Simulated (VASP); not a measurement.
## Pd: single point with PBE

Pd:

```
Pd
1.0
     2.77971    0.00000    0.00000
    -1.38986    2.40730    0.00000
     0.00000    0.00000    9.17869
Pd
4
Direct
  0.00000 0.00000 0.00000
  0.33333 0.66667 0.25000
  0.00000 0.00000 0.50000
  0.66667 0.33333 0.75000
```

This isn't the form of Pd at room conditions, which is fcc.

```yaml
Program: VASP 6.6.1
Task: single point
Functional: PBE
Potentials_or_basis: VASP PAW PBE potentials, release 64 (Pd)
Cutoff: 520 eV
k_mesh: 18 × 18 × 6
Occupations: gaussian, width 0.15 eV
Spin: no spin polarisation
```

| Item | Value |
| --- | --- |
| Pressure | -0.1 GPa |
| Band gap on the k mesh | zero (bands 20 and 21 overlap by 0.88 eV) |

Stress tensor (GPa, compression positive):
```
-0.07  0.00  0.00
 0.00 -0.07  0.00
 0.00  0.00 -0.28
```

Levels at points of the mesh, in eV from the Fermi level:
```
           k point  band 16  band 17  band 18  band 19  band 20  band 21  band 22  band 23  band 24  band 25
(0.00, 0.00, 0.00)    -1.43    -1.43    -1.00    -1.00    -0.67    -0.67    -0.13    -0.13     1.00     6.83
(0.50, 0.00, 0.00)     0.00     0.07     0.16     0.17     0.18     1.51     2.44     3.64     4.10     7.63
(0.00, 0.00, 0.50)    -1.22    -1.22    -1.22    -0.84    -0.84    -0.36    -0.36    -0.36    -0.36     9.48
(0.50, 0.00, 0.50)    -0.49     0.01     0.01     0.16     0.16     2.45     2.45     3.79     3.79     7.83
```

Wall time 4.1 min on 1 thread of Intel(R) Xeon(R) Platinum 8488C (Sapphire Rapids), with other jobs on the host, peak memory 0.32 GiB.
